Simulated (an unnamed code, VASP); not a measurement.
Two plane-wave programs on CoSi2

The input INCAR:

```
ALGO = Normal ; EDIFF = 1E-6
ENCUT = 600 ; GGA = PE
GGA_COMPAT = False ; ISIF = 2
ISMEAR = 0 ; LASPH = True
LCHARG = False ; LREAL = False
LWAVE = False ; NBANDS = 16
NELM = 120 ; PREC = Accurate
SIGMA = 0.15
```

File KPOINTS:

```
k-points
0
Gamma
  12 12 12
```

Contents of POSCAR:

```
CoSi2
1.0
    0.0000000000      2.6799390576      2.6799390576
    2.6799390576      0.0000000000      2.6799390576
    2.6799390576      2.6799390576      0.0000000000
Co Si
1 2
Direct
    0.0083259578     -0.0421152081      0.0224367268
    0.2458370211      0.2710576041      0.2387816366
    0.7458370211      0.7710576041      0.7387816366
```

Input for the unnamed code:

```yaml
crystal:
  lattice:
    - [0.0, 2.6799390576, 2.6799390576]
    - [2.6799390576, 0.0, 2.6799390576]
    - [2.6799390576, 2.6799390576, 0.0]
  atoms:
    - { symbol: Co, position: [0.0083259578, -0.0421152081, 0.0224367268] }
    - { symbol: Si, position: [0.2458370211, 0.2710576041, 0.2387816366] }
    - { symbol: Si, position: [0.7458370211, 0.7710576041, 0.7387816366] }
basis:
  ecutwfc: 420
kpoints:
  mp_grid: { grid: [12, 12, 12] }
hamiltonian:
  xc: pbe
scf:
  occupations: { method: gaussian, width: 0.15 }
output:
  forces: true
  stress: true
  eigenvalues: true
```

Change from the starting cell: all Si atoms moved 0.2 Å in one direction.

Alike in both runs: task single point; functional PBE; k mesh 12 × 12 × 12; occupations gaussian, width 0.15 eV; no spin polarisation.

```csv
,VASP,unnamed code
version,VASP 6.6.1,unnamed code
potentials or method,"VASP PAW PBE potentials, release 64 (Co, Si)","scalar-relativistic, plane waves, PAW"
plane-wave cutoff (eV),600,420
valence electrons in the cell,17,25
```

The unnamed code gave:

* gap on the k mesh at the Fermi level (eV): none
* pressure (GPa): 3.3
* traceless stress, the component that is largest in VASP (GPa): -2.92
* rms of the force components (eV/Å): 1.040

Question: What did VASP give for the same quantities?

Answer: gap on the k mesh at the Fermi level (eV): none; pressure (GPa): 3.1; traceless stress, the component that is largest in VASP (GPa): -2.95; rms of the force components (eV/Å): 1.048.

Atom by atom the forces differ by 0.008 eV/Å (rms over components). A gap of «none» marks a metal or a gap that the smearing closes. The functional is the same, so the differences come from potentials, cutoffs and numerics. VASP's potentials hold 17 valence electrons a cell and the unnamed code's 25, so a difference there can come from the potentials and not from the codes.

Time and hardware:

|  | unnamed code | VASP |
| --- | --- | --- |
| wall time | 34 s | not given |
| run on | 1 thread | 1 core |
| processor | Intel Xeon Platinum 8488C (Sapphire Rapids) | virtual AMD Turin |
| launch command | `dft run input.yaml --threads 1 --pin off --max-ram 2560MiB --backend cpu --events-out ev --progress --plain --runs-dir out` | `mpirun -np 1 vasp_std > vasp.out` |

Each time is that of a single run on a shared host, so it is rough. A run may also have computed things that aren't shown. The unnamed code was a development build. These times show the scale of the cost.
